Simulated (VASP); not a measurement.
Write the native input for VASP 6.6.1 that does the following.

```yaml
Task: single point
Functional: r2SCAN
Potentials_or_basis: VASP PAW PBE potentials, release 64 (Ge_d, Fe)
Cutoff: 520 eV
k_mesh: 6 × 6 × 6
Occupations: fermi-dirac, width 0.05 eV
Spin: collinear spin, ferromagnetic start
Starting_moments: "[0.0, 0.0, 0.0, 0.0, 3.0, 3.0, 3.0, 3.0] μB"
Dipole_correction: no
Further_INCAR_settings: ALGO = Normal; EDIFF = 1e-06; NBANDS = 58
```

The system is FeGe.

```
Ge Fe
1.0
     4.71809    0.00000    0.00000
     0.00000    4.71809    0.00000
     0.00000    0.00000    4.71809
Ge Fe
4 4
Cartesian
  0.7337 1.6253 3.0928
  1.6253 3.0928 0.7337
  3.0928 0.7337 1.6253
  3.9844 3.9844 3.9844
  4.0845 2.9926 1.7254
  2.9926 1.7254 4.0845
  1.7254 4.0845 2.9926
  0.6336 0.6336 0.6336
```

One way to write it, as run:

POSCAR

```
FeGe
1.0
    4.7180891803      0.0000000000      0.0000000000
    0.0000000000      4.7180891803      0.0000000000
    0.0000000000      0.0000000000      4.7180891803
Ge Fe
4 4
Direct
    0.1555091091      0.3444908909      0.6555091091
    0.3444908909      0.6555091091      0.1555091091
    0.6555091091      0.1555091091      0.3444908909
    0.8444908909      0.8444908909      0.8444908909
    0.8657073543      0.6342926457      0.3657073543
    0.6342926457      0.3657073543      0.8657073543
    0.3657073543      0.8657073543      0.6342926457
    0.1342926457      0.1342926457      0.1342926457
```

INCAR.step1

```
PREC = Accurate
ENCUT = 520
ISMEAR = -1
SIGMA = 0.05
LREAL = False
LASPH = True
NELM = 150
ISPIN = 2
MAGMOM = 0 0 0 0 3 3 3 3
LMAXMIX = 4
NBANDS = 58
GGA = PE
ALGO = Normal
EDIFF = 1E-4
LWAVE = True
LCHARG = False
```

INCAR.step2

```
PREC = Accurate
ENCUT = 520
EDIFF = 1E-6
ISMEAR = -1
SIGMA = 0.05
LREAL = False
LASPH = True
NELM = 150
ALGO = Normal
ISIF = 2
LWAVE = False
LCHARG = True
ISPIN = 2
MAGMOM = 0 0 0 0 3 3 3 3
LORBIT = 11
LMAXMIX = 4
METAGGA = R2SCAN
LMIXTAU = True
LELF = True
LVHAR = True
NBANDS = 58
ISTART = 1
```

KPOINTS

```
regular mesh
0
Gamma
  6 6 6
```

Potentials or basis: VASP PAW PBE potentials, release 64 (Ge_d, Fe).

Command:

```console
$ cat potpaw_PBE.64/Ge_d/POTCAR potpaw_PBE.64/Fe/POTCAR > POTCAR
$ cp INCAR.step1 INCAR
$ mpirun -np 1 vasp_std > vasp.out
$ cp INCAR.step2 INCAR
$ mpirun -np 1 vasp_std > vasp.out
```

Results of the run:

```yaml
Pressure: -0.2 GPa
Largest_force: 0.022 eV/Å
Net_moment: 7.89 μB per cell
Site_moments: Ge -0.14; Fe +2.21 μB
Valence_electrons_inside_the_program's_atomic_spheres: Ge 12.47; Fe 7.24
```

Caveat: the PAW data sets were made with another functional, which shifts forces and pressure a little.

It took 26 min on 1 thread of Oxide Virtual Turin-like Processor (shared host), peak memory 0.35 GiB.
